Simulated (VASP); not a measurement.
# NbCrS6 (I4/mmm) in VASP: single point with PBE

Aim: the single point of NbCrS6 with PBE.

All numbers are computed with VASP 6.6.1; they aren't measurements. Logs are shortened: lines on timing, memory, paths and dates and some standing lists are left out, and cuts for length are marked.

### 1 The cell of the first run

Symmetry: I4/mmm, No. 139, tetragonal system. The conventional cell has a = 6.639 Å, b = 6.639 Å, c = 10.129 Å, α = 90.00°, β = 90.00°, γ = 90.00°. Within 2.9 Å of Nb (site symmetry 4/mmm) lie 6 S at 2.19 to 2.29 Å. Cr (site symmetry 4/mmm) has 6 S at 2.40 to 2.88 Å within 3.2 Å. S (site symmetry m2m) has 1 Nb at 2.29 Å and 1 Cr at 2.40 Å within 3.0 Å. S (site symmetry 4mm) has 1 Nb at 2.19 Å and 1 Cr at 2.88 Å within 2.9 Å.

### 2 Single point, PBE

File INCAR:

```
PREC = Accurate
ENCUT = 500
EDIFF = 1E-6
ISMEAR = 1
SIGMA = 0.2443
LREAL = False
LASPH = True
NELM = 120
ALGO = Normal
ISIF = 2
LWAVE = False
LCHARG = False
GGA = PE
NBANDS = 40
GGA_COMPAT = False
```

File KPOINTS:

```
regular mesh
0
Gamma
  7 7 7
```

File POSCAR:

```
NbCrS6
1.0
    0.0000000000      6.6385990000      0.0000000000
    6.6385990000      0.0000000000      0.0000000000
    3.3193000000      3.3193000000     -5.0644450000
Nb Cr S
1 1 6
Direct
    0.0000000000      0.0000000000      0.0000000000
    0.5000000000      0.5000000000      0.0000000000
    0.2440000000      0.2440000000      0.0000000000
    0.2440000000      0.7560000000      0.0000000000
    0.7560000000      0.7560000000      0.0000000000
    0.7560000000      0.2440000000      0.0000000000
    0.2160000000      0.2160000000      0.5680000000
    0.7840000000      0.7840000000      0.4320000000
```

Potentials or basis: VASP PAW PBE potentials, release 64 (Nb_sv, Cr_pv, S).

On the command line:

```sh
$ cat potpaw_PBE.64/Nb_sv/POTCAR potpaw_PBE.64/Cr_pv/POTCAR potpaw_PBE.64/S/POTCAR > POTCAR
$ mpirun -np 1 vasp_std > vasp.out
```

OUTCAR:

```text
PREC = Accurate
   ENCUT = 500
   EDIFF = 1E-6
   ISMEAR = 1
   LREAL = False
   LASPH = True
   NELM = 120
   ISIF = 2
   GGA = PE

 ion  position               nearest neighbor table
   1  0.000  0.000  0.000-   7 2.19   8 2.19   5 2.29   6 2.29   3 2.29   4 2.29
   2  0.500  0.500  0.000-   3 2.40   4 2.40   5 2.40   6 2.40   7 2.88   8 2.88
   3  0.244  0.244  0.000-   1 2.29   2 2.40
   4  0.244  0.756  0.000-   1 2.29   2 2.40
   5  0.756  0.756  0.000-   1 2.29   2 2.40
   6  0.756  0.244  0.000-   1 2.29   2 2.40
   7  0.216  0.216  0.568-   1 2.19   2 2.88
   8  0.784  0.784  0.432-   1 2.19   2 2.88

  LATTYP: Found a body centered tetragonal cell.
 ALAT       =     6.6385990000
 C/A-ratio  =     1.5257571665

  Lattice vectors:

 A1 = (  -3.3193000000,   3.3192990000,   5.0644450000)
 A2 = (   3.3192990000,  -3.3193000000,   5.0644450000)
 A3 = (   3.3193000000,   3.3193000000,  -5.0644450000)

Analysis of symmetry for initial positions (statically):
=====================================================================
 Subroutine PRICEL returns:
 Original cell was already a primitive cell.

 Routine SETGRP: Setting up the symmetry group for a
 body centered tetragonal supercell.

 Subroutine GETGRP returns: Found 16 space group operations
 (whereof 16 operations were pure point group operations)
 out of a pool of 16 trial point group operations.

The static configuration has the point symmetry D_4h.

Analysis of symmetry for dynamics (positions and initial velocities):
=====================================================================
 Subroutine PRICEL returns:
 Original cell was already a primitive cell.

 Routine SETGRP: Setting up the symmetry group for a
 body centered tetragonal supercell.

 Subroutine GETGRP returns: Found 16 space group operations
 (whereof 16 operations were pure point group operations)
 out of a pool of 16 trial point group operations.

The dynamic configuration has the point symmetry D_4h.

 Subroutine INISYM returns: Found 16 space group operations
 (whereof 16 operations are pure point group operations),
 and found     1 'primitive' translations

----------------------------------------------------------------------------------------

                                     Primitive cell

  volume of cell :     223.1951

  direct lattice vectors                    reciprocal lattice vectors
     0.000000000  6.638599000  0.000000000     0.000000000  0.150634193  0.098727516
     6.638599000  0.000000000  0.000000000     0.150634193  0.000000000  0.098727516
     3.319300000  3.319300000 -5.064445000     0.000000000  0.000000000 -0.197455002

  length of vectors
     6.638599000  6.638599000  6.905368067     0.180104921  0.180104921  0.197455002

  position of ions in fractional coordinates (direct lattice)
     0.000000000  0.000000000  0.000000000
     0.500000000  0.500000000  0.000000000
     0.244000000  0.244000000  0.000000000
     0.244000000  0.756000000  0.000000000
     0.756000000  0.756000000  0.000000000
     0.756000000  0.244000000  0.000000000
     0.216000000  0.216000000  0.568000000
     0.784000000  0.784000000  0.432000000

  ion indices of the primitive-cell ions
   primitive index   ion index
                 1           1
                 2           2
                 3           3
                 4           4
                 5           5
                 6           6
                 7           7
                 8           8

----------------------------------------------------------------------------------------

 KPOINTS: regular mesh

Automatic generation of k-mesh.
 Grid dimensions read from file:
 generate k-points for:    7    7    7

 Generating k-lattice:

  Cartesian coordinates                     Fractional coordinates (reciprocal lattice)
     0.000000000  0.021519170  0.014103931     0.142857143  0.000000000 -0.000000000
     0.021519170  0.000000000  0.014103931     0.000000000  0.142857143 -0.000000000
     0.000000000  0.000000000 -0.028207857     0.000000000  0.000000000  0.142857143

  Length of vectors
     0.025729274  0.025729274  0.028207857

  Shift w.r.t. Gamma in fractional coordinates (k-lattice)
     0.000000000  0.000000000  0.000000000

 Subroutine IBZKPT returns following result:
 ===========================================

 Found     40 irreducible k-points:

 Following reciprocal coordinates:
            Coordinates               Weight
  0.000000  0.000000  0.000000      1.000000
  0.142857  0.000000  0.000000      8.000000
  0.285714  0.000000  0.000000      8.000000
  0.428571  0.000000  0.000000      8.000000
  0.142857  0.142857  0.000000      8.000000
  0.285714  0.142857  0.000000     16.000000
[... 16 lines left out ...]
  0.285714  0.285714  0.142857      8.000000
  0.428571  0.285714  0.142857     16.000000
 [... further k-points ...]
   k-points           NKPTS =     40   k-points in BZ     NKDIM =     40   number of bands    NBANDS=     40
   number of dos      NEDOS =    301   number of ions     NIONS =      8
   total plane-waves  NPLWV = 115200
   dimension x,y,z NGX =    48 NGY =   48 NGZ =   50
   dimension x,y,z NGXF=    96 NGYF=   96 NGZF=  100
   ions per type =               1   1   6
   NGX,Y,Z   is equivalent  to a cutoff of  12.02, 12.02, 12.04 a.u.
   NGXF,Y,Z  is equivalent  to a cutoff of  24.04, 24.04, 24.07 a.u.
 SYSTEM =  unknown system
   PREC   = accura    normal or accurate (medium, high low for compatibility)
   ISTART =      0    job   : 0-new  1-cont  2-samecut
   ICHARG =      2    charge: 1-file 2-atom 10-const
   ISPIN  =      1    spin polarized calculation?
   LNONCOLLINEAR =      F non collinear calculations
   LSORBIT =      F    spin-orbit coupling
   LASPH  =      T    aspherical Exc in radial PAW
   ENCUT  =  500.0 eV  36.75 Ry    6.06 a.u.  12.10 12.10 12.59*2*pi/ulx,y,z
   NELM   =    120;   NELMIN=  2; NELMDL= -5     # of ELM steps
   EDIFF  = 0.1E-05   stopping-criterion for ELM
   LREAL  =      F    real-space projection
[... 7 lines left out ...]
   TEBEG  =    0.0;   TEEND  =   0.0 temperature during run
   PSTRESS=    0.0 pullay stress
   NELECT =      61.0000    total number of electrons
   NUPDOWN=      -1.0000    fix difference up-down
   EMIN   =  10.00;   EMAX   =-10.00  energy-range for DOS
   EFERMI =   0.00;   METHOD = LEGACY
   ISMEAR =     1;   SIGMA  =   0.24  broadening in eV -4-tet -1-fermi 0-gaus
   EFERMI_NEDOS =   21; number of points for ismear=-14 and -15
   IALGO  =     38    algorithm
   IMIX   =      4    mixing-type and parameters
     AMIX     =   0.40;   BMIX     =  1.00
     AMIX_MAG =   1.60;   BMIX_MAG =  1.00
  volume/ion in A,a.u.               =      27.90       188.27
  Fermi-wavevector in a.u.,A,eV,Ry     =   1.062404  2.007653 15.356938  1.128703
  Thomas-Fermi vector in A             =   2.197854
   LORBIT       =      0    0 simple, 1 ext, 2 COOP (PROOUT), +10 PAW based schemes
   GGA     = PE    functional components
   LHFCALC =     F    Hartree Fock is set to
   AEXX    =    0.0000 exact exchange contribution
   IVDW    =     0    specifies the selected vdW correction
   LEPSILON=     F    determine dielectric tensor
   LRPA    =     F    only Hartree local field effects (RPA)
 non-spin polarized calculation
 Methfessel and Paxton  Order N= 1 SIGMA  =   0.24
  energy-cutoff  :      500.00
  volume of cell :      223.20
 maximum number of plane-waves:      5687
   NGX = 25   NGY = 25   NGZ = 25

 number of electron      60.9999999 magnetization

 Free energy of the ion-electron system (eV)
  ---------------------------------------------------
  ext. energy  EPLUGINS =         0.00000000
  ---------------------------------------------------
  free energy    TOTEN  =       -42.32335333 eV

  energy without entropy =      -42.34235865  energy(sigma->0) =      -42.32968844

 E-fermi :   1.6356     XC(G=0):  -8.0469

 val. band max:        1.6182074178   @ k =   0.2857   0.1429   0.0000
 cond. band min:       1.6444166134   @ k =  -0.4286   0.0000   0.1429
 fundamental gap:      0.0262091955
 Fermi energy:         1.6355610427

 k-point     1 :       0.0000    0.0000    0.0000
  band No.  band energies     occupation
      1     -53.3672      2.00000
      2     -42.0121      2.00000
      3     -42.0121      2.00000
      4     -41.9364      2.00000
      5     -29.7059      2.00000
      6     -29.6081      2.00000
[... 32 lines left out ...]
     39       3.8195     -0.00000
     40       6.5223      0.00000

 k-point     2 :       0.1429    0.0000    0.0000
  band No.  band energies     occupation
      1     -53.3672      2.00000
      2     -42.0121      2.00000
      3     -42.0120      2.00000
      4     -41.9364      2.00000
      5     -29.7060      2.00000
      6     -29.6081      2.00000
[... 32 lines left out ...]
     39       3.8652     -0.00000
     40       6.7091      0.00000

 k-point     3 :       0.2857    0.0000    0.0000
  band No.  band energies     occupation
      1     -53.3672      2.00000
      2     -42.0121      2.00000
      3     -42.0120      2.00000
      4     -41.9364      2.00000
      5     -29.7060      2.00000
      6     -29.6081      2.00000
[... 32 lines left out ...]
     39       3.9646     -0.00000
     40       7.1460      0.00000

 k-point     4 :       0.4286    0.0000    0.0000
  band No.  band energies     occupation
      1     -53.3672      2.00000
      2     -42.0121      2.00000
      3     -42.0121      2.00000
      4     -41.9364      2.00000
      5     -29.7060      2.00000
      6     -29.6081      2.00000
[... 32 lines left out ...]
     39       4.0331     -0.00000
     40       6.9288      0.00000
[... 772 lines left out ...]
     39       4.0519     -0.00000
     40       6.3641     -0.00000

 k-point    23 :       0.2857    0.2857    0.1429
  band No.  band energies     occupation
      1     -53.3672      2.00000
      2     -42.0121      2.00000
      3     -42.0121      2.00000
      4     -41.9364      2.00000
      5     -29.7060      2.00000
      6     -29.6081      2.00000
[... 32 lines left out ...]
     39       4.1300     -0.00000
     40       6.1529     -0.00000

 k-point    24 :       0.4286    0.2857    0.1429
  band No.  band energies     occupation
      1     -53.3672      2.00000
      2     -42.0121      2.00000
      3     -42.0121      2.00000
      4     -41.9364      2.00000
      5     -29.7060      2.00000
      6     -29.6081      2.00000
[... 32 lines left out ...]
     39       4.2839     -0.00000
     40       5.8294     -0.00000

 [... further k-points ...]
[... 5 lines left out ...]
  --------------------------------------------------------------------------------------
  -------------------------------------------------------------------------------------
  Total       -0.8382708     -0.8382708      6.4288807      0.0000000     -0.0000006     -0.0000006
  in kB       -6.0174181     -6.0174181     46.1488853      0.0000000     -0.0000046     -0.0000046
  external PRESSURE =      11.3713497 kB  Pullay stress =       0.0000000 kB

 VOLUME and BASIS-vectors are now :
 -----------------------------------------------------------------------------
  energy-cutoff  :      500.00
  volume of cell :      223.20
      direct lattice vectors                 reciprocal lattice vectors
     0.000000000  6.638599000  0.000000000     0.000000000  0.150634193  0.098727516
     6.638599000  0.000000000  0.000000000     0.150634193  0.000000000  0.098727516
     3.319300000  3.319300000 -5.064445000     0.000000000  0.000000000 -0.197455002

 POSITION                                       TOTAL-FORCE (eV/Angst)
 -----------------------------------------------------------------------------------
      0.00000      0.00000      0.00000         0.000000      0.000000      0.000000
      3.31930      3.31930      0.00000         0.000000      0.000000      0.000000
      1.61982      1.61982      0.00000         2.663901      2.663901      0.000000
      5.01878      1.61982      0.00000        -2.663901      2.663901      0.000000
      5.01878      5.01878      0.00000        -2.663901     -2.663901      0.000000
      1.61982      5.01878      0.00000         2.663901     -2.663901     -0.000000
      3.31930      3.31930     -2.87660        -0.000000     -0.000000      4.020512
      6.63860      6.63860     -2.18784         0.000000      0.000000     -4.020512
 -----------------------------------------------------------------------------------
    total drift:                                0.000000      0.000000     -0.000000

  FREE ENERGIE OF THE ION-ELECTRON SYSTEM (eV)
  ---------------------------------------------------
  free  energy   TOTEN  =       -42.3233533311 eV

  energy  without entropy=      -42.3423586462  energy(sigma->0) =      -42.32968844
```

It took 9.1 min on 1 thread of Intel Xeon 6975P-C, shared host; peak memory 0.54 GiB.

Results:

```
Free energy            : -42.3234 eV
Pressure               : 1.1 GPa
Largest force          : 4.021 eV/Å
Band gap on the k mesh : zero (an odd number of electrons rules out a gap without spin polarisation)
```

Forces in eV/Å, atoms in the order of the input:
```
Nb   0.000  0.000  0.000
Cr   0.000  0.000  0.000
S    2.664  2.664  0.000
S   -2.664  2.664  0.000
S   -2.664 -2.664  0.000
S    2.664 -2.664  0.000
S    0.000  0.000  4.021
S    0.000  0.000 -4.021
```

Stress tensor (GPa, compression positive):
```
-0.60  0.00  0.00
 0.00 -0.60  0.00
 0.00  0.00  4.61
```

Levels at points of the mesh, in eV from the Fermi level:
| k point | band 28 | band 29 | band 30 | band 31 | band 32 | band 33 | band 34 | band 35 |
| --- | --- | --- | --- | --- | --- | --- | --- | --- |
| (0.00, 0.00, 0.00) | -0.69 | -0.15 | -0.15 | 0.03 | 0.14 | 0.60 | 0.64 | 0.74 |

Caveat: the stress differs along the axes, from -1 to 5 GPa; an odd number of electrons without spin polarisation forces a metal; a magnetic or distorted state may lie lower; the run has no spin polarisation.

The gap in the log of VASP goes by the Fermi energy; the results here count the filled bands.